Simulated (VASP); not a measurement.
# WS2 in VASP: single point with PBEsol

Aim: the single point of WS2 with PBEsol.

Program: VASP 6.6.1. These are calculated values, not measurements. Logs are shortened: lines on timing, memory, paths and dates and some standing lists are left out, and cuts for length are marked.

## (1) The cell of the first run

The cell holds a sheet with vacuum, 3 atoms: a = 3.146 Å, b = 3.146 Å, c = 30.080 Å, α = 90.00°, β = 90.00°, γ = 120.00°.

## (2) Single point, PBEsol

Contents of INCAR:

```
SYSTEM = WS2
ALGO     = Normal         ! electronic algorithm
DIPOL    = 0.5 0.5 0.285
EDIFF    = 1E-6           ! SCF threshold, eV
ENCUT    = 400            ! plane-wave cutoff, eV
GGA      = PS             ! functional
GGA_COMPAT= .False.      
IDIPOL   = 3            
ISIF     = 2              ! what is computed and relaxed
ISMEAR   = 0              ! smearing method
LASPH    = .True.         ! aspherical terms in the spheres
LCHARG   = .False.        ! write CHGCAR
LDIPOL   = .True.       
LREAL    = .False.        ! projectors in reciprocal space
LWAVE    = .False.        ! write WAVECAR
NBANDS   = 20             ! bands
NELM     = 120            ! most SCF steps
NELMDL   = -8           
PREC     = Accurate       ! precision mode
SIGMA    = 0.03           ! smearing width, eV
```

Contents of KPOINTS:

```
k-points
0
Gamma
  12 12 1
  0 0 0
```

Contents of POSCAR:

```
WS2
1.0
    3.1458461470      0.0000000000      0.0000000000
   -1.5729230735      2.7243826797      0.0000000000
    0.0000000000      0.0000000000     30.0800000023
S W
2 1
Direct
    0.6666666667      0.3333333333      0.2328140683
    0.6666666667      0.3333333333      0.3369997615
    0.3333333333      0.6666666667      0.2849069149
```

Potentials or basis: VASP PAW PBE potentials, release 64 (S, W_sv).

Started as:

```
> cat potpaw_PBE.64/S/POTCAR potpaw_PBE.64/W_sv/POTCAR > POTCAR
> mpirun -np 1 vasp_std > vasp.out
```

OUTCAR:

```text
SYSTEM = WS2
   EDIFF = 1E-6
   ENCUT = 400
   GGA = PS
   ISIF = 2
   ISMEAR = 0
   LASPH = .True.
   LREAL = .False.
   NELM = 120
   NELMDL = -8
   PREC = Accurate

 ion  position               nearest neighbor table
   1  0.667  0.333  0.233-   3 2.40   3 2.40   3 2.40
   2  0.667  0.333  0.337-   3 2.40   3 2.40   3 2.40
   3  0.333  0.667  0.285-   1 2.40   2 2.40   1 2.40   2 2.40   1 2.40   2 2.40

  LATTYP: Found a hexagonal cell.
 ALAT       =     3.1458461470
 C/A-ratio  =     9.5618153580

  Lattice vectors:

 A1 = (   3.1458461470,   0.0000000000,   0.0000000000)
 A2 = (  -1.5729230735,   2.7243826797,   0.0000000000)
 A3 = (   0.0000000000,   0.0000000000,  30.0800000023)

Analysis of symmetry for initial positions (statically):
=====================================================================
 Subroutine PRICEL returns:
 Original cell was already a primitive cell.

 Routine SETGRP: Setting up the symmetry group for a
 hexagonal supercell.

 Subroutine GETGRP returns: Found 12 space group operations
 (whereof  6 operations were pure point group operations)
 out of a pool of 24 trial point group operations.

The static configuration has the point symmetry C_3v.
 The point group associated with its full space group is D_3h.

Analysis of symmetry for dynamics (positions and initial velocities):
=====================================================================
 Subroutine PRICEL returns:
 Original cell was already a primitive cell.

 Routine SETGRP: Setting up the symmetry group for a
 hexagonal supercell.

 Subroutine GETGRP returns: Found 12 space group operations
 (whereof  6 operations were pure point group operations)
 out of a pool of 24 trial point group operations.

The dynamic configuration has the point symmetry C_3v.
 The point group associated with its full space group is D_3h.

 Subroutine INISYM returns: Found 12 space group operations
 (whereof  6 operations are pure point group operations),
 and found     1 'primitive' translations

----------------------------------------------------------------------------------------

                                     Primitive cell

  volume of cell :     257.8003

  direct lattice vectors                    reciprocal lattice vectors
     3.145846147  0.000000000  0.000000000     0.317879500  0.183527815  0.000000000
    -1.572923073  2.724382680  0.000000000     0.000000000  0.367055630  0.000000000
     0.000000000  0.000000000 30.080000002     0.000000000  0.000000000  0.033244681

  length of vectors
     3.145846147  3.145846147 30.080000002     0.367055630  0.367055630  0.033244681

  position of ions in fractional coordinates (direct lattice)
     0.666666667  0.333333333  0.232814068
     0.666666667  0.333333333  0.336999762
     0.333333333  0.666666667  0.284906915

  ion indices of the primitive-cell ions
   primitive index   ion index
                 1           1
                 2           2
                 3           3

----------------------------------------------------------------------------------------

 KPOINTS: k-points

Automatic generation of k-mesh.
 Grid dimensions read from file:
 generate k-points for:   12   12    1

 Generating k-lattice:

  Cartesian coordinates                     Fractional coordinates (reciprocal lattice)
     0.026489958  0.015293985  0.000000000     0.083333333 -0.000000000  0.000000000
     0.000000000  0.030587969  0.000000000     0.000000000  0.083333333  0.000000000
     0.000000000  0.000000000  0.033244681     0.000000000  0.000000000  1.000000000

  Length of vectors
     0.030587969  0.030587969  0.033244681

  Shift w.r.t. Gamma in fractional coordinates (k-lattice)
     0.000000000  0.000000000  0.000000000

 Subroutine IBZKPT returns following result:
 ===========================================

 Found     19 irreducible k-points:

 Following reciprocal coordinates:
            Coordinates               Weight
  0.000000  0.000000  0.000000      1.000000
  0.083333 -0.000000  0.000000      6.000000
  0.166667 -0.000000  0.000000      6.000000
  0.250000 -0.000000  0.000000      6.000000
  0.333333 -0.000000  0.000000      6.000000
  0.416667 -0.000000  0.000000      6.000000
[... 11 lines left out ...]
  0.333333  0.250000  0.000000     12.000000
  0.333333  0.333333  0.000000      2.000000
   k-points           NKPTS =     19   k-points in BZ     NKDIM =     19   number of bands    NBANDS=     20
   number of dos      NEDOS =    301   number of ions     NIONS =      3
   total plane-waves  NPLWV = 112896
   dimension x,y,z NGX =    24 NGY =   24 NGZ =  196
   dimension x,y,z NGXF=    48 NGYF=   48 NGZF=  392
   ions per type =               2   1
   NGX,Y,Z   is equivalent  to a cutoff of  12.68, 12.68, 10.83 a.u.
   NGXF,Y,Z  is equivalent  to a cutoff of  25.37, 25.37, 21.67 a.u.
 SYSTEM =  WS2
   PREC   = accura    normal or accurate (medium, high low for compatibility)
   ISTART =      0    job   : 0-new  1-cont  2-samecut
   ICHARG =      2    charge: 1-file 2-atom 10-const
   ISPIN  =      1    spin polarized calculation?
   LNONCOLLINEAR =      F non collinear calculations
   LSORBIT =      F    spin-orbit coupling
   LASPH  =      T    aspherical Exc in radial PAW
   ENCUT  =  400.0 eV  29.40 Ry    5.42 a.u.   5.13  5.13 49.05*2*pi/ulx,y,z
   NELM   =    120;   NELMIN=  2; NELMDL= -8     # of ELM steps
   EDIFF  = 0.1E-05   stopping-criterion for ELM
   LREAL  =      F    real-space projection
   EDIFFG = 0.1E-04   stopping-criterion for IOM
   NSW    =      0    number of steps for IOM
   IBRION =     -1    ionic relax: 0-MD 1-quasi-New 2-CG
   NFREE  =      0    steps in history (QN), initial steepest desc. (CG)
   ISIF   =      2    stress and relaxation
   ISYM   =      2    0-nonsym 1-usesym 2-fastsym
   POTIM  = 0.5000    time-step for ionic-motion
   TEBEG  =    0.0;   TEEND  =   0.0 temperature during run
   PSTRESS=    0.0 pullay stress
   NELECT =      26.0000    total number of electrons
   NUPDOWN=      -1.0000    fix difference up-down
   EMIN   =  10.00;   EMAX   =-10.00  energy-range for DOS
   EFERMI =   0.00;   METHOD = LEGACY
   ISMEAR =     0;   SIGMA  =   0.03  broadening in eV -4-tet -1-fermi 0-gaus
   EFERMI_NEDOS =   21; number of points for ismear=-14 and -15
   IALGO  =     38    algorithm
   IMIX   =      4    mixing-type and parameters
     AMIX     =   0.40;   BMIX     =  1.00
     AMIX_MAG =   1.60;   BMIX_MAG =  1.00
  volume/ion in A,a.u.               =      85.93       579.91
  Fermi-wavevector in a.u.,A,eV,Ry     =   0.762029  1.440026  7.900742  0.580688
  Thomas-Fermi vector in A             =   1.861400
   LORBIT       =      0    0 simple, 1 ext, 2 COOP (PROOUT), +10 PAW based schemes
   GGA     = PS    functional components
   LHFCALC =     F    Hartree Fock is set to
   AEXX    =    0.0000 exact exchange contribution
   IVDW    =     0    specifies the selected vdW correction
   LEPSILON=     F    determine dielectric tensor
   LRPA    =     F    only Hartree local field effects (RPA)
 non-spin polarized calculation
 Gauss-broadening in eV      SIGMA  =   0.03
  energy-cutoff  :      400.00
  volume of cell :      257.80
 maximum number of plane-waves:      4705
 NGX is ok and might be reduce to    24

 dipolmoment           0.000000      0.000000     -0.000026 electrons x Angstroem

 number of electron      25.9999996 magnetization

 dipolmoment           0.000000      0.000000      0.000005 electrons x Angstroem

 Free energy of the ion-electron system (eV)
  ---------------------------------------------------
  ext. energy  EPLUGINS =         0.00000000
  ---------------------------------------------------
  free energy    TOTEN  =       -25.24741430 eV

  energy without entropy =      -25.24741430  energy(sigma->0) =      -25.24741430

 E-fermi :  -2.9581     XC(G=0):  -2.6183

 val. band max:       -3.1359426317   @ k =   0.3333   0.3333   0.0000
 cond. band min:      -1.1952145480   @ k =   0.3333   0.3333   0.0000
 fundamental gap:      1.9407280837
 Fermi energy:        -2.9580536705

 k-point     1 :       0.0000    0.0000    0.0000
  band No.  band energies     occupation
      1     -77.0422      2.00000
      2     -41.3196      2.00000
      3     -41.1250      2.00000
      4     -41.1250      2.00000
      5     -18.0272      2.00000
      6     -16.3341      2.00000
[... 12 lines left out ...]
     19       2.2722      0.00000
     20       2.5150      0.00000

 k-point     2 :       0.0833   -0.0000    0.0000
  band No.  band energies     occupation
      1     -77.0408      2.00000
      2     -41.3149      2.00000
      3     -41.1512      2.00000
      4     -41.1311      2.00000
      5     -17.9060      2.00000
      6     -16.2894      2.00000
[... 12 lines left out ...]
     19       2.4135      0.00000
     20       2.7456      0.00000

 k-point     3 :       0.1667   -0.0000    0.0000
  band No.  band energies     occupation
      1     -77.0371      2.00000
      2     -41.3020      2.00000
      3     -41.2221      2.00000
      4     -41.1476      2.00000
      5     -17.5606      2.00000
      6     -16.1625      2.00000
[... 12 lines left out ...]
     19       2.8247      0.00000
     20       3.1934      0.00000

 k-point     4 :       0.2500   -0.0000    0.0000
  band No.  band energies     occupation
      1     -77.0322      2.00000
      2     -41.3176      2.00000
      3     -41.2842      2.00000
      4     -41.1700      2.00000
      5     -17.0459      2.00000
      6     -15.9755      2.00000
[... 314 lines left out ...]
 k-point    18 :       0.3333    0.2500    0.0000
  band No.  band energies     occupation
      1     -77.0203      2.00000
      2     -41.4388      2.00000
      3     -41.3250      2.00000
      4     -41.2421      2.00000
      5     -15.5123      2.00000
      6     -15.3995      2.00000
[... 12 lines left out ...]
     19       4.6949      0.00000
     20       6.0509      0.00000

 k-point    19 :       0.3333    0.3333    0.0000
  band No.  band energies     occupation
      1     -77.0196      2.00000
      2     -41.4086      2.00000
      3     -41.3711      2.00000
      4     -41.2397      2.00000
      5     -15.4109      2.00000
      6     -15.3531      2.00000
[... 12 lines left out ...]
     19       4.0589      0.00000
     20       6.2374      0.00000

------------------------ aborting loop because EDIFF is reached ----------------------------------------

 vacuum level on the upper side and lower side of the slab       (xc-potential included)        -0.008        -0.008

  FORCE on cell =-STRESS in cart. coord.  units (eV):
  Direction    XX          YY          ZZ          XY          YZ          ZX
  --------------------------------------------------------------------------------------
  -------------------------------------------------------------------------------------
  Total        0.0320247      0.0320247      0.0339270      0.0000000     -0.0000000      0.0000000
  in kB        0.1990274      0.1990274      0.2108494      0.0000000     -0.0000000      0.0000000
  external PRESSURE =       0.2029680 kB  Pullay stress =       0.0000000 kB

 VOLUME and BASIS-vectors are now :
 -----------------------------------------------------------------------------
  energy-cutoff  :      400.00
  volume of cell :      257.80
      direct lattice vectors                 reciprocal lattice vectors
     3.145846147  0.000000000  0.000000000     0.317879500  0.183527815  0.000000000
    -1.572923073  2.724382680  0.000000000     0.000000000  0.367055630  0.000000000
     0.000000000  0.000000000 30.080000002     0.000000000  0.000000000  0.033244681

 POSITION                                       TOTAL-FORCE (eV/Angst)
 -----------------------------------------------------------------------------------
      1.57292      0.90813      7.00305        -0.000000     -0.000000     -0.019083
      1.57292      0.90813     10.13695        -0.000000     -0.000000      0.019083
     -0.00000      1.81626      8.57000         0.000000      0.000000      0.000000
 -----------------------------------------------------------------------------------
    total drift:                               -0.000000      0.000000      0.000191

  FREE ENERGIE OF THE ION-ELECTRON SYSTEM (eV)
  ---------------------------------------------------
  free  energy   TOTEN  =       -25.2474143045 eV

  energy  without entropy=      -25.2474143045  energy(sigma->0) =      -25.24741430

 vacuum level on the upper side and lower side of the slab         2.562         2.562
```

Run time: 2.5 min. Hardware: 1 thread of Intel Xeon 8481C, shared host; peak memory 0.33 GiB.

Results:

```
Free energy            : -25.2474 eV
Largest force          : 0.019 eV/Å
Band gap on the k mesh : 1.94 eV
```

Forces in eV/Å, atoms in the order of the input:
```
S    0.000  0.000 -0.019
S    0.000  0.000  0.019
W    0.000  0.000  0.000
```

Caveat: the PAW data sets were made with another functional, which shifts forces and pressure a little; spin-orbit coupling is left out, which moves the levels of the heavy elements.
